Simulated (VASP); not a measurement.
# Cu in VASP: a series of runs

Runs on Cu. Level: LDA. Tasks: single point.

Everything below comes from runs of VASP 6.6.1. Logs are shortened: lines on timing, memory, paths and dates and some standing lists are left out, and cuts for length are marked.

### 1 The cell of the first run

The cell holds a slab with vacuum, 4 atoms: a = 2.534 Å, b = 2.534 Å, c = 20.169 Å, α = 90.00°, β = 90.00°, γ = 120.00°.

### 2 Single point, LDA

INCAR

```
SYSTEM = Cu
PREC = Accurate ; ENCUT = 520
EDIFF = 1E-6 ; ISMEAR = 1
SIGMA = 0.05 ; LREAL = .FALSE.
LASPH = .TRUE. ; NELM = 120
ALGO = Normal ; ISIF = 2
LWAVE = .FALSE. ; LCHARG = .FALSE.
LDIPOL = .TRUE. ; IDIPOL = 3
DIPOL = 0.5 0.5 0.500 ; NBANDS = 30
EFIELD = -0.2 ; GGA_COMPAT = .FALSE.
NELMDL = -8
```

KPOINTS

```
Automatic mesh
0
G
  8 8 1
  0 0 0
```

POSCAR

```
Cu
1.0
    2.5340970000      0.0000000000      0.0000000000
   -1.2670480000      2.1945920000      0.0000000000
    0.0000000000      0.0000000000     20.1688565000
Cu
4
Direct
    0.3333333333      0.6666666667      0.3470697508
    0.6666666667      0.3333333333      0.4490232503
    0.3333333333      0.6666666667      0.5509767497
    0.6666666667      0.3333333333      0.6529302492
```

Potentials or basis: VASP PAW LDA potentials, release 64 (Cu).

Command:

```bash
> cat potpaw_LDA.64/Cu/POTCAR > POTCAR
> mpirun -np 1 vasp_std > vasp.out
```

OUTCAR:

```text
SYSTEM = Cu
   PREC = Accurate
   ENCUT = 520
   EDIFF = 1E-6
   ISMEAR = 1
   LREAL = .FALSE.
   LASPH = .TRUE.
   NELM = 120
   ISIF = 2
   NELMDL = -8

 ion  position               nearest neighbor table
   1  0.333  0.667  0.347-   2 2.52   2 2.52   2 2.52
   2  0.667  0.333  0.449-   3 2.52   1 2.52   3 2.52   1 2.52   3 2.52   1 2.52
   3  0.333  0.667  0.551-   2 2.52   4 2.52   2 2.52   4 2.52   2 2.52   4 2.52
   4  0.667  0.333  0.653-   3 2.52   3 2.52   3 2.52

  LATTYP: Found a hexagonal cell.
 ALAT       =     2.5340970000
 C/A-ratio  =     7.9589915066

  Lattice vectors:

 A1 = (   2.5340970000,   0.0000000000,   0.0000000000)
 A2 = (  -1.2670480000,   2.1945920000,   0.0000000000)
 A3 = (   0.0000000000,   0.0000000000,  20.1688565000)

Analysis of symmetry for initial positions (statically):
=====================================================================
 Subroutine PRICEL returns:
 Original cell was already a primitive cell.

 Routine SETGRP: Setting up the symmetry group for a
 hexagonal supercell.

 Subroutine GETGRP returns: Found 12 space group operations
 (whereof 12 operations were pure point group operations)
 out of a pool of 24 trial point group operations.

The static configuration has the point symmetry D_3d.

Analysis of symmetry for dynamics (positions and initial velocities):
=====================================================================
 An external electric field (EFIELD) may reduce the allowed symmetry operations
 Subroutine PRICEL returns:
 Original cell was already a primitive cell.

 Routine SETGRP: Setting up the symmetry group for a
 hexagonal supercell.

 Subroutine GETGRP returns: Found  6 space group operations
 (whereof  6 operations were pure point group operations)
 out of a pool of 24 trial point group operations.

The dynamic configuration has the point symmetry C_3v.

 Subroutine INISYM returns: Found  6 space group operations
 (whereof  6 operations are pure point group operations),
 and found     1 'primitive' translations

----------------------------------------------------------------------------------------

                                     Primitive cell

  volume of cell :     112.1652

  direct lattice vectors                    reciprocal lattice vectors
     2.534097000  0.000000000  0.000000000     0.394617886  0.227832692  0.000000000
    -1.267048000  2.194592000  0.000000000     0.000000000  0.455665563  0.000000000
     0.000000000  0.000000000 20.168856500     0.000000000  0.000000000  0.049581393

  length of vectors
     2.534097000  2.534096423 20.168856500     0.455665460  0.455665563  0.049581393

  position of ions in fractional coordinates (direct lattice)
     0.333333333  0.666666667  0.347069751
     0.666666667  0.333333333  0.449023250
     0.333333333  0.666666667  0.550976750
     0.666666667  0.333333333  0.652930249

  ion indices of the primitive-cell ions
   primitive index   ion index
                 1           1
                 2           2
                 3           3
                 4           4

----------------------------------------------------------------------------------------

 KPOINTS: Automatic mesh

Automatic generation of k-mesh.
 Grid dimensions read from file:
 generate k-points for:    8    8    1

 Generating k-lattice:

  Cartesian coordinates                     Fractional coordinates (reciprocal lattice)
     0.049327236  0.028479086  0.000000000     0.125000000  0.000000000  0.000000000
     0.000000000  0.056958195  0.000000000     0.000000000  0.125000000  0.000000000
     0.000000000  0.000000000  0.049581393     0.000000000  0.000000000  1.000000000

  Length of vectors
     0.056958182  0.056958195  0.049581393

  Shift w.r.t. Gamma in fractional coordinates (k-lattice)
     0.000000000  0.000000000  0.000000000

 Subroutine IBZKPT returns following result:
 ===========================================

 Found     10 irreducible k-points:

 Following reciprocal coordinates:
            Coordinates               Weight
  0.000000  0.000000  0.000000      1.000000
  0.125000 -0.000000  0.000000      6.000000
  0.250000 -0.000000  0.000000      6.000000
  0.375000 -0.000000  0.000000      6.000000
  0.500000 -0.000000  0.000000      3.000000
  0.125000  0.125000  0.000000      6.000000
  0.250000  0.125000  0.000000     12.000000
  0.375000  0.125000  0.000000     12.000000
  0.250000  0.250000  0.000000      6.000000
  0.375000  0.250000  0.000000      6.000000
   k-points           NKPTS =     10   k-points in BZ     NKDIM =     10   number of bands    NBANDS=     30
   number of dos      NEDOS =    301   number of ions     NIONS =      4
   total plane-waves  NPLWV =  60000
   dimension x,y,z NGX =    20 NGY =   20 NGZ =  150
   dimension x,y,z NGXF=    40 NGYF=   40 NGZF=  300
   ions per type =               4
   NGX,Y,Z   is equivalent  to a cutoff of  13.12, 13.12, 12.36 a.u.
   NGXF,Y,Z  is equivalent  to a cutoff of  26.24, 26.24, 24.73 a.u.
 SYSTEM =  Cu
   PREC   = accura    normal or accurate (medium, high low for compatibility)
   ISTART =      0    job   : 0-new  1-cont  2-samecut
   ICHARG =      2    charge: 1-file 2-atom 10-const
   ISPIN  =      1    spin polarized calculation?
   LNONCOLLINEAR =      F non collinear calculations
   LSORBIT =      F    spin-orbit coupling
   LASPH  =      T    aspherical Exc in radial PAW
   ENCUT  =  520.0 eV  38.22 Ry    6.18 a.u.   4.71  4.71 37.50*2*pi/ulx,y,z
   NELM   =    120;   NELMIN=  2; NELMDL= -8     # of ELM steps
   EDIFF  = 0.1E-05   stopping-criterion for ELM
   LREAL  =      F    real-space projection
   EDIFFG = 0.1E-04   stopping-criterion for IOM
   NSW    =      0    number of steps for IOM
   IBRION =     -1    ionic relax: 0-MD 1-quasi-New 2-CG
   NFREE  =      0    steps in history (QN), initial steepest desc. (CG)
   ISIF   =      2    stress and relaxation
   ISYM   =      2    0-nonsym 1-usesym 2-fastsym
   POTIM  = 0.5000    time-step for ionic-motion
   TEBEG  =    0.0;   TEEND  =   0.0 temperature during run
   PSTRESS=    0.0 pullay stress
   NELECT =      44.0000    total number of electrons
   NUPDOWN=      -1.0000    fix difference up-down
   EMIN   =  10.00;   EMAX   =-10.00  energy-range for DOS
   EFERMI =   0.00;   METHOD = LEGACY
   ISMEAR =     1;   SIGMA  =   0.05  broadening in eV -4-tet -1-fermi 0-gaus
   EFERMI_NEDOS =   21; number of points for ismear=-14 and -15
   IALGO  =     38    algorithm
   IMIX   =      4    mixing-type and parameters
     AMIX     =   0.40;   BMIX     =  1.00
     AMIX_MAG =   1.60;   BMIX_MAG =  1.00
  volume/ion in A,a.u.               =      28.04       189.23
  Fermi-wavevector in a.u.,A,eV,Ry     =   1.198412  2.264671 19.540582  1.436192
  Thomas-Fermi vector in A             =   2.334302
   LORBIT       =      0    0 simple, 1 ext, 2 COOP (PROOUT), +10 PAW based schemes
   GGA     = CA    functional components
   LHFCALC =     F    Hartree Fock is set to
   AEXX    =    0.0000 exact exchange contribution
   IVDW    =     0    specifies the selected vdW correction
   LEPSILON=     F    determine dielectric tensor
   LRPA    =     F    only Hartree local field effects (RPA)
 non-spin polarized calculation
 Methfessel and Paxton  Order N= 1 SIGMA  =   0.05
  energy-cutoff  :      520.00
  volume of cell :      112.17
 maximum number of plane-waves:      3039
 NGX is ok and might be reduce to    20

 dipolmoment           0.000000      0.000000      0.068493 electrons x Angstroem

 number of electron      43.9999978 magnetization

 dipolmoment           0.000000      0.000000     -0.057103 electrons x Angstroem

 Free energy of the ion-electron system (eV)
  ---------------------------------------------------
  ext. energy  EPLUGINS =         0.00000000
  ---------------------------------------------------
  free energy    TOTEN  =       -17.42777726 eV

  energy without entropy =      -17.42586851  energy(sigma->0) =      -17.42714101

 E-fermi :   0.0383     XC(G=0):  -6.3713

 val. band max:        0.0199422021   @ k =   0.2500   0.2500   0.0000
 cond. band min:       0.1874205413   @ k =   0.5000  -0.0000   0.0000
 fundamental gap:      0.1674783392
 Fermi energy:         0.0382713226

 k-point     1 :       0.0000    0.0000    0.0000
  band No.  band energies     occupation
      1      -8.9601      2.00000
      2      -7.6842      2.00000
      3      -5.9837      2.00000
      4      -5.1585      2.00000
      5      -3.0204      2.00000
      6      -3.0139      2.00000
[... 22 lines left out ...]
     29       6.8581      0.00000
     30       9.2089      0.00000

 k-point     2 :       0.1250   -0.0000    0.0000
  band No.  band energies     occupation
      1      -8.4567      2.00000
      2      -7.2050      2.00000
      3      -5.5478      2.00000
      4      -4.8243      2.00000
      5      -3.2236      2.00000
      6      -3.1297      2.00000
[... 22 lines left out ...]
     29       7.2863      0.00000
     30       9.6891      0.00000

 k-point     3 :       0.2500   -0.0000    0.0000
  band No.  band energies     occupation
      1      -7.0604      2.00000
      2      -5.9605      2.00000
      3      -4.6278      2.00000
      4      -4.2262      2.00000
      5      -3.6231      2.00000
      6      -3.4143      2.00000
[... 22 lines left out ...]
     29       8.6130      0.00000
     30      11.0102      0.00000

 k-point     4 :       0.3750   -0.0000    0.0000
  band No.  band energies     occupation
      1      -5.4107      2.00000
      2      -4.9213      2.00000
      3      -4.4245      2.00000
      4      -4.2584      2.00000
      5      -3.8654      2.00000
      6      -3.6812      2.00000
[... 154 lines left out ...]
     29       8.9923      0.00000
     30      10.4907      0.00000

 k-point     9 :       0.2500    0.2500    0.0000
  band No.  band energies     occupation
      1      -4.5665      2.00000
      2      -4.3143      2.00000
      3      -4.1580      2.00000
      4      -3.8299      2.00000
      5      -3.7661      2.00000
      6      -3.5489      2.00000
[... 22 lines left out ...]
     29       8.5156      0.00000
     30       9.5903      0.00000

 k-point    10 :       0.3750    0.2500    0.0000
  band No.  band energies     occupation
      1      -4.1866      2.00000
      2      -4.1605      2.00000
      3      -3.9254      2.00000
      4      -3.8385      2.00000
      5      -3.7992      2.00000
      6      -3.5649      2.00000
[... 22 lines left out ...]
     29       8.0720      0.00000
     30       8.4036      0.00000

------------------------ aborting loop because EDIFF is reached ----------------------------------------

 vacuum level on the upper side and lower side of the slab       (xc-potential included)         1.049        -1.117

  FORCE on cell =-STRESS in cart. coord.  units (eV):
  Direction    XX          YY          ZZ          XY          YZ          ZX
  --------------------------------------------------------------------------------------
  -------------------------------------------------------------------------------------
  Total       -3.4915559     -3.4915547     -1.6400382     -0.0000008      0.0000000     -0.0000000
  in kB      -49.8736646    -49.8736475    -23.4264365     -0.0000114      0.0000000     -0.0000000
  external PRESSURE =     -41.0579162 kB  Pullay stress =       0.0000000 kB

 VOLUME and BASIS-vectors are now :
 -----------------------------------------------------------------------------
  energy-cutoff  :      520.00
  volume of cell :      112.17
      direct lattice vectors                 reciprocal lattice vectors
     2.534097000  0.000000000  0.000000000     0.394617886  0.227832692  0.000000000
    -1.267048000  2.194592000  0.000000000     0.000000000  0.455665563  0.000000000
     0.000000000  0.000000000 20.168856500     0.000000000  0.000000000  0.049581393

 POSITION                                       TOTAL-FORCE (eV/Angst)
 -----------------------------------------------------------------------------------
      0.00000      1.46306      7.00000        -0.000000      0.000000      0.232464
      1.26705      0.73153      9.05629         0.000000     -0.000000      0.084266
      0.00000      1.46306     11.11257         0.000000      0.000000     -0.078859
      1.26705      0.73153     13.16886        -0.000000      0.000000     -0.237870
 -----------------------------------------------------------------------------------
    total drift:                                0.000000      0.000000     -0.000847

  FREE ENERGIE OF THE ION-ELECTRON SYSTEM (eV)
  ---------------------------------------------------
  free  energy   TOTEN  =       -17.4277772643 eV

  energy  without entropy=      -17.4258685059  energy(sigma->0) =      -17.42714101

 vacuum level on the upper side and lower side of the slab         6.370         4.300
```

Run time: 58 s. Hardware: 1 thread of Intel Xeon (Emerald Rapids), shared host; peak memory 0.2 GiB.

What came out:

```yaml
Free_energy: -17.4278 eV
Largest_force: 0.238 eV/Å
Band_gap_on_the_k_mesh: zero (bands 22 and 23 overlap by 4.55 eV)
```

Forces in eV/Å, atoms in the order of the input:
```
Cu   0.000  0.000  0.232
Cu   0.000  0.000  0.084
Cu   0.000  0.000 -0.079
Cu   0.000  0.000 -0.238
```

### 3 Single point, LDA

INCAR

```
SYSTEM = Cu
ALGO = Normal ; DIPOL = 0.5 0.5 0.500
EDIFF = 1E-6 ; ENCUT = 520
GGA = CA ; GGA_COMPAT = .False.
IDIPOL = 3 ; ISIF = 2
ISMEAR = 1 ; LASPH = .True.
LCHARG = .True. ; LDIPOL = .True.
LELF = .True. ; LREAL = .False.
LVACPOTAV = .True. ; LVHAR = .True.
LWAVE = .False. ; NBANDS = 30
NELM = 120 ; NELMDL = -8
PREC = Accurate ; SIGMA = 0.05
```

KPOINTS

```
k-points
0
Gamma
  8 8 1
  0 0 0
```

POSCAR is that of step 2.

Potentials or basis: VASP PAW LDA potentials, release 64 (Cu).

Command:

```bash
> cat potpaw_LDA.64/Cu/POTCAR > POTCAR
> mpirun -np 1 vasp_std > vasp.out
```

OUTCAR:

```text
SYSTEM = Cu
   EDIFF = 1E-6
   ENCUT = 520
   GGA = CA
   ISIF = 2
   ISMEAR = 1
   LASPH = .True.
   LREAL = .False.
   NELM = 120
   NELMDL = -8
   PREC = Accurate

 ion  position               nearest neighbor table
   1  0.333  0.667  0.347-   2 2.52   2 2.52   2 2.52
   2  0.667  0.333  0.449-   3 2.52   1 2.52   3 2.52   1 2.52   3 2.52   1 2.52
   3  0.333  0.667  0.551-   2 2.52   4 2.52   2 2.52   4 2.52   2 2.52   4 2.52
   4  0.667  0.333  0.653-   3 2.52   3 2.52   3 2.52

  LATTYP: Found a hexagonal cell.
 ALAT       =     2.5340970000
[... 516 lines left out ...]
  -------------------------------------------------------------------------------------
  Total       -3.5044016     -3.5044004     -1.6449313     -0.0000008      0.0000000     -0.0000000
  in kB      -50.0571539    -50.0571367    -23.4963304     -0.0000114      0.0000000     -0.0000000
  external PRESSURE =     -41.2035403 kB  Pullay stress =       0.0000000 kB

 VOLUME and BASIS-vectors are now :
 -----------------------------------------------------------------------------
  energy-cutoff  :      520.00
  volume of cell :      112.17
      direct lattice vectors                 reciprocal lattice vectors
     2.534097000  0.000000000  0.000000000     0.394617886  0.227832692  0.000000000
    -1.267048000  2.194592000  0.000000000     0.000000000  0.455665563  0.000000000
     0.000000000  0.000000000 20.168856500     0.000000000  0.000000000  0.049581393

 POSITION                                       TOTAL-FORCE (eV/Angst)
 -----------------------------------------------------------------------------------
      0.00000      1.46306      7.00000         0.000000      0.000000      0.235811
      1.26705      0.73153      9.05629         0.000000     -0.000000      0.081574
      0.00000      1.46306     11.11257        -0.000000      0.000000     -0.081574
      1.26705      0.73153     13.16886        -0.000000     -0.000000     -0.235811
 -----------------------------------------------------------------------------------
    total drift:                               -0.000000      0.000000     -0.000000

  FREE ENERGIE OF THE ION-ELECTRON SYSTEM (eV)
  ---------------------------------------------------
  free  energy   TOTEN  =       -17.4220697818 eV

  energy  without entropy=      -17.4201604954  energy(sigma->0) =      -17.42143335

 vacuum level on the upper side and lower side of the slab         5.342         5.342
```

OSZICAR:

```text
N       E                     dE             d eps       ncg     rms          rms(c)
DAV:   1     0.357562862621E+03    0.35756E+03   -0.19486E+04   600   0.197E+03
DAV:   2     0.113633565417E+02   -0.34620E+03   -0.33278E+03   600   0.362E+02
DAV:   3    -0.201614710113E+02   -0.31525E+02   -0.29654E+02   654   0.162E+02
[... 16 lines left out ...]
DAV:  20    -0.174220448218E+02   -0.15248E-04   -0.52043E-06   662   0.415E-02    0.116E-03
DAV:  21    -0.174220595749E+02   -0.14753E-04   -0.79995E-07   478   0.114E-02    0.237E-03
DAV:  22    -0.174220658032E+02   -0.62283E-05   -0.45741E-07   440   0.180E-02    0.651E-04
DAV:  23    -0.174220690305E+02   -0.32273E-05   -0.35589E-07   428   0.102E-02    0.850E-04
DAV:  24    -0.174220697818E+02   -0.75137E-06   -0.94006E-08   396   0.710E-03
   1 F= -.17422070E+02 E0= -.17421433E+02  d E =-.190929E-02
```

It took 53 s on 1 thread of Intel Xeon (Emerald Rapids), shared host; peak memory 0.19 GiB.

What came out:

| Quantity | Value |
| --- | --- |
| Free energy | -17.4221 eV |
| Largest force | 0.236 eV/Å |
| Band gap on the k mesh | zero (bands 22 and 23 overlap by 4.55 eV) |

Forces in eV/Å, atoms in the order of the input:
```
Cu   0.000  0.000  0.236
Cu   0.000  0.000  0.082
Cu   0.000  0.000 -0.082
Cu   0.000  0.000 -0.236
```

Levels at points of the mesh, in eV from the Fermi level:
```csv
k point,band 19,band 20,band 21,band 22,band 23,band 24,band 25,band 26
"(0.00, 0.00, 0.00)",-1.91,-1.67,-1.67,-1.60,-1.60,-1.13,-0.12,4.68
"(0.50, 0.00, 0.00)",-1.37,-1.36,0.15,0.51,1.36,1.71,5.09,5.25
```

(Part 1 of 2 ends here.)

The gap in the log of VASP goes by the Fermi energy; the results here count the filled bands.